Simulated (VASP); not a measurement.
The system is SnS2.

```
Sn S
1.0
     3.67570    0.00000    0.00000
    -1.83785    3.18325    0.00000
     0.00000    0.00000    5.56709
Sn S
1 2
Direct
  0.00000 0.00000 0.00000
  0.66667 0.33333 0.72870
  0.33333 0.66667 0.27130
```

| Item | Value |
| --- | --- |
| Program | VASP 6.6.1 |
| Task | relaxation of the atoms |
| Functional | PBE |
| Potentials or basis | VASP PAW PBE potentials, release 64 (Sn_d, S) |
| Cutoff | 450 eV |
| k mesh | 14 × 14 × 8 |
| Occupations | fermi-dirac, width 0.02 eV |
| Spin | no spin polarisation |

At the start: pressure 1.7 GPa; volume 21.71 Å³/atom.

**Question.** Where does the relaxation end?

**Answer.** Over 3 steps the energy falls by 7.4 meV/atom at a fixed cell; space group P-3m1 (No. 164, to 0.1 Å) before and after.

The path:
```tsv
step	energy change (eV)	largest force (eV/Å)	pressure (GPa)
1	0.0000	0.4895	1.66
2	-0.0172	0.2345	2.58
3	-0.0221	0.0052	3.44
```

Final structure:
```xyz
3
Lattice="3.6757 0.0000 0.0000 -1.8379 3.1833 0.0000 0.0000 0.0000 5.5671" Properties=species:S:1:pos:R:3 pbc="T T T"
Sn    0.0000    0.0000    0.0000
S     1.8379    1.0611    4.1009
S     0.0000    2.1222    1.4662
```

Timing: a run of the PBE relaxation behind this (3 atoms in its input) took 83 s of wall time on 4 MPI ranks of Intel Xeon Platinum 8488C (Sapphire Rapids). The command was `mpirun -np 4 vasp_std > vasp.out`. The host was shared, so the time is rough.
